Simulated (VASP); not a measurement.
A run of VASP 6.6.1 is set up as follows.

File INCAR:

```
SYSTEM = GaIr
  PREC = Accurate
  ENCUT = 500
  EDIFF = 1E-6
  ISMEAR = -1
  SIGMA = 0.05
  LREAL = .FALSE.
  LASPH = .TRUE.
  NELM = 200
  ALGO = Normal
  ISIF = 2
  LWAVE = .FALSE.
  LCHARG = .FALSE.
  ISPIN = 2
  MAGMOM = 0 0
  LORBIT = 11
  LMAXMIX = 4
  GGA = PS
  NBANDS = 22
  GGA_COMPAT = .FALSE.
```

Contents of KPOINTS:

```
regular mesh
0
G
  10 10 10
  0 0 0
```

The input POSCAR:

```
GaIr
1.0
    3.0040000000      0.0000000000      0.0000000000
    0.0000000000      3.0040000000      0.0000000000
    0.0000000000      0.0000000000      3.0040000000
Ga Ir
1 1
Direct
   -0.0600000000     -0.0600000000     -0.0600000000
    0.5600000000      0.5600000000      0.5600000000
```

Potentials or basis: VASP PAW PBE potentials, release 64 (Ga_d, Ir).

Run with:

```console
$ cat potpaw_PBE.64/Ga_d/POTCAR potpaw_PBE.64/Ir/POTCAR > POTCAR
$ mpirun -np 1 vasp_std > vasp.out
```

**Question.** What does it give for the net moment?

**Answer.** 0.00 μB per cell.

**Question.** Predict the pressure.

**Answer.** 53.2 GPa.

**Question.** What does it give for the largest force?

**Answer.** 12.236 eV/Å.

Stress tensor (GPa, compression positive):
```
53.24 42.18 42.18
42.18 53.24 42.18
42.18 42.18 53.24
```

Caveat: the cell stands under pressure; the PAW data sets were made with another functional, which shifts forces and pressure a little.

Timing: the PBEsol single point behind this (2 atoms in its input) needed 60 s of wall time on one MPI rank of Intel Xeon (Emerald Rapids). The host was shared with other jobs.
